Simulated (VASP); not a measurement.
# ZnO (P6_3mc) in VASP: elastic constants with LDA

Aim: the elastic constants of ZnO with LDA.

Everything below comes from runs of VASP 6.6.1. Logs are shortened: lines on timing, memory, paths and dates and some standing lists are left out, and cuts for length are marked.

### 1 The cell of the first run

Symmetry: P6_3mc, No. 186, hexagonal system. The conventional cell has a = 3.249 Å, b = 3.249 Å, c = 5.204 Å, α = 90.00°, β = 90.00°, γ = 120.00°. Within 2.6 Å of Zn (site symmetry 3m) lie 4 O at 1.98 Å. O (site symmetry 3m) has 4 Zn at 1.98 Å within 2.6 Å.

### 2 Elastic constants, LDA

File INCAR:

```
SYSTEM = ZnO
PREC = Accurate
ENCUT = 600
EDIFF = 1E-8
ISMEAR = 0
SIGMA = 0.01
LREAL = .False.
LASPH = .True.
NELM = 100
ALGO = Normal
ISIF = 3
LWAVE = .False.
LCHARG = .False.
GGA = CA
NBANDS = 26
IBRION = 6
NFREE = 2
POTIM = 0.015
NSW = 1
```

File KPOINTS:

```
Automatic mesh
0
Gamma
  9 9 6
  0 0 0
```

File POSCAR:

```
ZnO
1.0
    3.2494000017      0.0000000000      0.0000000000
   -1.6247000008      2.8140629485      0.0000000000
    0.0000000000      0.0000000000      5.2038000000
Zn O
2 2
Direct
    0.3333333333      0.6666666667      0.0011135720
    0.6666666667      0.3333333333      0.5011135720
    0.3333333333      0.6666666667      0.3818864280
    0.6666666667      0.3333333333      0.8818864280
```

Potentials or basis: VASP PAW LDA potentials, release 64 (Zn, O).

Launch:

```sh
$ cat potpaw_LDA.64/Zn/POTCAR potpaw_LDA.64/O/POTCAR > POTCAR
$ mpirun -np 1 vasp_std > vasp.out
```

OUTCAR:

```text
SYSTEM = ZnO
   PREC = Accurate
   ENCUT = 600
   EDIFF = 1E-8
   ISMEAR = 0
   LREAL = .False.
   LASPH = .True.
   NELM = 100
   ISIF = 3
   GGA = CA
   IBRION = 6
   NFREE = 2
   POTIM = 0.015
   NSW = 1

 ion  position               nearest neighbor table
   1  0.333  0.667  0.001-   4 1.98   4 1.98   4 1.98   3 1.98
   2  0.667  0.333  0.501-   3 1.98   3 1.98   3 1.98   4 1.98
   3  0.333  0.667  0.382-   2 1.98   2 1.98   2 1.98   1 1.98
   4  0.667  0.333  0.882-   1 1.98   1 1.98   1 1.98   2 1.98

  LATTYP: Found a hexagonal cell.
 ALAT       =     3.2494000017
 C/A-ratio  =     1.6014648850

  Lattice vectors:

 A1 = (   3.2494000017,   0.0000000000,   0.0000000000)
 A2 = (  -1.6247000008,   2.8140629485,   0.0000000000)
 A3 = (   0.0000000000,   0.0000000000,   5.2038000000)

Analysis of symmetry for initial positions (statically):
=====================================================================
 Subroutine PRICEL returns:
 Original cell was already a primitive cell.

 Routine SETGRP: Setting up the symmetry group for a
 hexagonal supercell.

 Subroutine GETGRP returns: Found 12 space group operations
 (whereof  6 operations were pure point group operations)
 out of a pool of 24 trial point group operations.

The static configuration has the point symmetry C_3v.
 The point group associated with its full space group is C_6v.

Analysis of symmetry for dynamics (positions and initial velocities):
=====================================================================
 Subroutine PRICEL returns:
 Original cell was already a primitive cell.

 Routine SETGRP: Setting up the symmetry group for a
 hexagonal supercell.

 Subroutine GETGRP returns: Found 12 space group operations
 (whereof  6 operations were pure point group operations)
 out of a pool of 24 trial point group operations.

The dynamic configuration has the point symmetry C_3v.
 The point group associated with its full space group is C_6v.

 Subroutine INISYM returns: Found 12 space group operations
 (whereof  6 operations are pure point group operations),
 and found     1 'primitive' translations

----------------------------------------------------------------------------------------

                                     Primitive cell

  volume of cell :      47.5836

  direct lattice vectors                    reciprocal lattice vectors
     3.249400002  0.000000000  0.000000000     0.307749123  0.177679039  0.000000000
    -1.624700001  2.814062949  0.000000000     0.000000000  0.355358078  0.000000000
     0.000000000  0.000000000  5.203800000     0.000000000  0.000000000  0.192167262

  length of vectors
     3.249400002  3.249400002  5.203800000     0.355358078  0.355358078  0.192167262

  position of ions in fractional coordinates (direct lattice)
     0.333333333  0.666666667  0.001113572
     0.666666667  0.333333333  0.501113572
     0.333333333  0.666666667  0.381886428
     0.666666667  0.333333333  0.881886428

  ion indices of the primitive-cell ions
[... 118 lines left out ...]

 number of electron      36.0000005 magnetization

 Free energy of the ion-electron system (eV)
  ---------------------------------------------------
  ext. energy  EPLUGINS =         0.00000000
  ---------------------------------------------------
  free energy    TOTEN  =       -21.12709150 eV

  energy without entropy =      -21.12709150  energy(sigma->0) =      -21.12709150

------------------------ aborting loop because EDIFF is reached ----------------------------------------

  FORCE on cell =-STRESS in cart. coord.  units (eV):
  Direction    XX          YY          ZZ          XY          YZ          ZX
  --------------------------------------------------------------------------------------
  -------------------------------------------------------------------------------------
  Total       -1.9561409     -1.9561409     -1.6175713     -0.0000000      0.0000000      0.0000000
  in kB      -65.8647616    -65.8647616    -54.4648650     -0.0000000      0.0000000      0.0000000
  external PRESSURE =     -62.0647960 kB  Pullay stress =       0.0000000 kB
[... 95 lines left out ...]
  FREE ENERGIE OF THE ION-ELECTRON SYSTEM (eV)
  ---------------------------------------------------
  free  energy   TOTEN  =       -21.1474835987 eV

  energy  without entropy=      -21.1474835987  energy(sigma->0) =      -21.14748360

[... ionic steps 4 to 18 ...]

--------------------------------------- Ionic step       19  -------------------------------------------

 number of electron      36.0000006 magnetization

------------------------ aborting loop because EDIFF is reached ----------------------------------------
[... 71 lines left out ...]
--------------------------------------- Ionic step       21  -------------------------------------------

 number of electron      36.0000006 magnetization

 Free energy of the ion-electron system (eV)
  ---------------------------------------------------
  ext. energy  EPLUGINS =         0.00000000
  ---------------------------------------------------
  free energy    TOTEN  =       -21.12581239 eV

  energy without entropy =      -21.12581239  energy(sigma->0) =      -21.12581239

 E-fermi :   0.9980     XC(G=0): -11.4649

 val. band max:        0.8765325167   @ k =   0.0000   0.0000   0.0000
 cond. band min:       1.6204081861   @ k =   0.0000   0.0000   0.0000
 fundamental gap:      0.7438756694
 Fermi energy:         0.9980435630

 k-point     1 :       0.0000    0.0000    0.0000
  band No.  band energies     occupation
      1     -16.9254      2.00000
      2     -16.1474      2.00000
      3      -4.8915      2.00000
      4      -4.8915      2.00000
      5      -4.8581      2.00000
      6      -4.8101      2.00000
[... 685 lines left out ...]
     25      14.0742      0.00000
     26      15.0846      0.00000

 [... further k-points ...]

------------------------ aborting loop because EDIFF is reached ----------------------------------------

  FORCE on cell =-STRESS in cart. coord.  units (eV):
  Direction    XX          YY          ZZ          XY          YZ          ZX
  --------------------------------------------------------------------------------------
  -------------------------------------------------------------------------------------
  Total       -2.0119190     -2.0119190     -1.4902834     -0.0000000      0.0000000      0.0000000
  in kB      -67.7428542    -67.7428542    -50.1789826     -0.0000000      0.0000000      0.0000000
  external PRESSURE =     -61.8882303 kB  Pullay stress =       0.0000000 kB
[... 19 lines left out ...]
  FREE ENERGIE OF THE ION-ELECTRON SYSTEM (eV)
  ---------------------------------------------------
  free  energy   TOTEN  =       -21.1258123925 eV

  energy  without entropy=      -21.1258123925  energy(sigma->0) =      -21.12581239

 INTERNAL STRAIN TENSORS FROM STRAINED CELLS
 ============================================

 INTERNAL STRAIN TENSOR FOR ION    1 for displacements in x,y,z  (eV/Angst):
          X           Y           Z          XY          YZ          ZX
  --------------------------------------------------------------------------------
  x    -0.00000     0.00000     0.00000    -6.20739    -0.00000    -3.82720
  y    -6.23424     6.24831     0.00000     0.00004    -3.82251    -0.00008
  z    -3.79295    -3.79783     8.02647    -0.00264    -0.00042    -0.00002

 INTERNAL STRAIN TENSORS FROM DISPLACED ATOMS
 ============================================

 INTERNAL STRAIN TENSOR FOR ION    1 for displacements in x,y,z  (eV/Angst):
          X           Y           Z          XY          YZ          ZX
  --------------------------------------------------------------------------------
  x    -0.00000     0.00000     0.00000    -6.20376    -0.00000    -3.81492
  y    -6.20376     6.20376     0.00000     0.00000    -3.81492    -0.00000
  z    -3.76055    -3.76055     7.97118    -0.00000     0.00000     0.00000

 INTERNAL STRAIN TENSOR FOR ION    4 for displacements in x,y,z  (eV/Angst):
          X           Y           Z          XY          YZ          ZX
  --------------------------------------------------------------------------------
  x     0.00000    -0.00000     0.00000     7.18788     0.00000     3.83051
  y     7.18788    -7.18788     0.00000    -0.00000     3.83051     0.00000
  z     3.79325     3.79325    -7.97906     0.00000    -0.00000     0.00000

 Eigenvectors and eigenvalues of the dynamical matrix
 ----------------------------------------------------

   1 f  =   15.690579 THz    98.586816 2PiTHz  523.381384 cm-1    64.890992 meV
             X         Y         Z           dx          dy          dz
     -0.000000  1.876042  0.005795     0.000000    0.000000    0.076433
      1.624700  0.938021  2.607695    -0.000000   -0.000000   -0.076433
     -0.000000  1.876042  1.987261     0.000000    0.000000   -0.702964
      1.624700  0.938021  4.589161    -0.000000   -0.000000    0.702964
[... 71 lines left out ...]
  12 f/i=    0.010413 THz     0.065428 2PiTHz    0.347346 cm-1     0.043065 meV
             X         Y         Z           dx          dy          dz
     -0.000000  1.876042  0.005795     0.000000   -0.000000    0.633502
      1.624700  0.938021  2.607695     0.000000   -0.000000    0.633502
     -0.000000  1.876042  1.987261     0.000000   -0.000000    0.314126
      1.624700  0.938021  4.589161     0.000000   -0.000000    0.314126

--------------------------------------------------------------------------------------------------------

 ELASTIC MODULI CONTR FROM IONIC RELAXATION (kBar)
 Direction    XX          YY          ZZ          XY          YZ          ZX
 --------------------------------------------------------------------------------
 XX        -574.0585    261.9899    329.4760     -0.0000     -0.0000      0.0000
 YY         261.9899   -574.0585    329.4760     -0.0000      0.0000     -0.0000
 ZZ         329.4760    329.4760   -695.7088      0.0000      0.0000      0.0000
 XY          -0.0000     -0.0000      0.0000   -418.0242      0.0000      0.0000
 YZ          -0.0000      0.0000      0.0000      0.0000   -143.6868     -0.0000
 ZX           0.0000     -0.0000      0.0000     -0.0000     -0.0000   -143.6869
 --------------------------------------------------------------------------------

 TOTAL ELASTIC MODULI (kBar)
 Direction    XX          YY          ZZ          XY          YZ          ZX
 --------------------------------------------------------------------------------
 XX        2060.2949   1142.1619    984.1544      0.0000     -0.0000      0.0000
 YY        1142.1619   2060.2949    984.1544      0.0000      0.0000     -0.0000
 ZZ         984.1544    984.1544   2149.5703      0.0000      0.0000      0.0000
 XY           0.0000      0.0000      0.0000    459.0665      0.0000      0.0000
 YZ          -0.0000      0.0000      0.0000      0.0000    415.8953      0.0000
 ZX           0.0000     -0.0000      0.0000     -0.0000      0.0000    415.8953
 --------------------------------------------------------------------------------
```

It took 21 min on 1 thread of Intel Xeon 6975P-C (Granite Rapids), shared host; peak memory 0.56 GiB.

What came out:

```
Voigt bulk modulus                                      : 133 GPa
Highest phonon frequency at Γ, LO-TO splitting left out : 523 cm⁻¹
```

Phonon frequencies in cm⁻¹ (negative: imaginary):
```
              q point                              frequencies
(0.000, 0.000, 0.000)  0 0 0 96 96 251 361 381 381 411 411 523
```

Elastic tensor in Voigt notation (GPa, in the Cartesian axes of the cell as first typed):
```
199 108  92   0   0   0
108 199  92   0   0   0
 92  92 210   0   0   0
  0   0   0  42   0   0
  0   0   0   0  42   0
  0   0   0   0   0  46
```

Clamped-ion elastic tensor (GPa):
```
257  81  59   0   0   0
 81 257  59   0   0   0
 59  59 279   0   0   0
  0   0   0  56   0   0
  0   0   0   0  56   0
  0   0   0   0   0  88
```

Pressure term: the pressures along x, y and z are −6.6, −6.6 and −5.4 GPa, from the first "in kB" line of OUTCAR. With IBRION = 6, VASP's tables follow a convention in which the nine constants of the upper-left block (C11, C12, …, C33) lack the cell's pressure, while stability, moduli and sound speeds follow from the slopes of stress against strain, which include it. So each of those nine had the mean of the pressures along its two axes added, and the others, such as C44, are unchanged. For a stress that isn't hydrostatic this is approximate, and the constants may still be off by about 1.1 GPa. That makes C11 199 GPa in place of 206, and the Voigt bulk modulus 133 GPa in place of 139. The table in the OUTCAR excerpt is as VASP printed it.

Caveat: the cell is under stress, which shifts elastic constants.
